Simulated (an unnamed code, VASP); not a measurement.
# LiGeH3 in VASP and in the unnamed code

INCAR

```
ALGO     = Normal         # electronic algorithm
EDIFF    = 1E-6           # SCF threshold, eV
EDIFFG   = -0.04          # ionic threshold
ENCUT    = 600            # plane-wave cutoff, eV
GGA      = PE             # functional
IBRION   = 2              # ionic algorithm
ISIF     = 3              # what is computed and relaxed
ISMEAR   = 0              # smearing method
LASPH    = T              # aspherical terms in the spheres
LCHARG   = F              # write CHGCAR
LREAL    = F              # projectors in reciprocal space
LWAVE    = F              # write WAVECAR
NELM     = 60             # most SCF steps
NSW      = 90             # ionic steps
PREC     = Accurate       # precision mode
SIGMA    = 0.1            # smearing width, eV
```

File KPOINTS:

```
k-points
0
Gamma
  6 6 4
```

File POSCAR:

```
LiGeH3
1.0
    3.4270927100      0.0000000000      0.0000000000
    0.0000000000      3.4270927100      0.0000000000
    0.0000000000      0.0000000000      4.5600676300
Li Ge H
1 1 3
Direct
    0.5000000000      0.5000000000      0.6995421100
    0.0000000000      0.0000000000      0.9686971300
    0.5000000000      0.0000000000      0.1954655900
    0.0000000000      0.5000000000      0.1954655900
    0.0000000000      0.0000000000      0.5490295900
```

Input for the unnamed code:

```yaml
crystal:
  lattice:
    - [3.42709271, 0.0, 0.0]
    - [0.0, 3.42709271, 0.0]
    - [0.0, 0.0, 4.56006763]
  atoms:
    - { symbol: Li, position: [0.5, 0.5, 0.69954211] }
    - { symbol: Ge, position: [0.0, 0.0, 0.96869713] }
    - { symbol: H, position: [0.5, 0.0, 0.19546559] }
    - { symbol: H, position: [0.0, 0.5, 0.19546559] }
    - { symbol: H, position: [0.0, 0.0, 0.54902959] }
basis:
  ecutwfc: 420
kpoints:
  mp_grid: { grid: [6, 6, 4] }
hamiltonian:
  xc: pbe
scf:
  occupations: { method: gaussian, width: 0.1 }
  lower_state_search: "off"
output:
  forces: true
  stress: true
  eigenvalues: true
relax:
  adjacent_minimum: "off"
  f_tol: 0.04
  max_steps: 70
  cell: { stress_tol: 0.4 }
```

Change from the starting cell: species swapped into the NdSiPt3 type (P4mm, No. 99).

Alike in both runs: task relaxation of cell and atoms; functional PBE; k mesh 6 × 6 × 4; occupations gaussian, width 0.1 eV; no spin polarisation.

|  | VASP | unnamed code |
| --- | --- | --- |
| version | VASP 6.6.1 | unnamed code |
| potentials or method | VASP PAW PBE potentials, release 64 (Li_sv, Ge_d, H), cutoff 600 eV | scalar-relativistic, plane waves, PAW |
| valence electrons in the cell | 20 | 20 |

The unnamed code gave:

* gap on the k mesh at the Fermi level, each at its own relaxed structure (eV): none
* relaxed volume (Å³/atom): 16.42
* relaxed cell length with the largest relative difference (Å): 5.213

Problem. What did VASP give for the same quantities?

Solution. gap on the k mesh at the Fermi level, each at its own relaxed structure (eV): none; relaxed volume (Å³/atom): 15.97; relaxed cell length with the largest relative difference (Å): 5.034.

A gap of «none» marks a metal or a gap that the smearing closes.

Noted on VASP's run: the cutoff is short for stress, so the pressure is rough; the volume moved by over 15 %.

Run times:

|  | VASP | unnamed code |
| --- | --- | --- |
| wall time | not given | 73 s |
| run on | 1 core | 1 thread |
| processor | Intel Xeon Platinum 8488C (Sapphire Rapids) | Arm Neoverse V1 |
| launch command | `mpirun -np 1 vasp_std > vasp.out` | `dft run input.yaml --threads 1 --pin off --max-ram 2560MiB --backend cpu --events-out ev --progress --plain --runs-dir out` |

Each time is that of a single run on a host shared with other jobs, which can slow it. The unnamed code's time covers its whole relaxation, of 21 steps. The unnamed code was a development build.
